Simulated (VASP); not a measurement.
The system is BN, a slab with vacuum.

```xyz
2
Lattice="2.5040 0.0000 0.0000 -1.2520 2.1685 0.0000 0.0000 0.0000 10.0000" Properties=species:S:1:pos:R:3 pbc="T T T"
B     0.0000    1.4457    5.0000
N     1.2520    0.7228    5.0000
```

Base run:

* Program: VASP 6.6.1
* Functional: PBE
* Potentials or basis: VASP PAW PBE potentials, release 64 (B, N)
* Cutoff: 520 eV
* k mesh: 12 × 12 × 1
* Occupations: gaussian, width 0.01 eV
* Spin: no spin polarisation

Its results: band gap on the k mesh 4.56 eV, indirect (least direct gap 4.69 eV).

Q: The run is repeated on the same cell with these changes: k mesh from 12 × 12 × 1 to 3 × 3 × 1. What comes out?

A: Band gap on the k mesh 4.51 eV, indirect (least direct gap 4.64 eV).

Caveats: some runs use coarse meshes.

A k mesh can miss the band edges.

Cost: of two timed runs behind this (PBE single point; inputs of 2 atoms), the shorter took 5.5 s of wall time and the longer 15 s, on one MPI rank of Intel Xeon 6975P-C. Launch command: `mpirun -np 1 vasp_std > vasp.out`. The hosts were shared with other jobs.
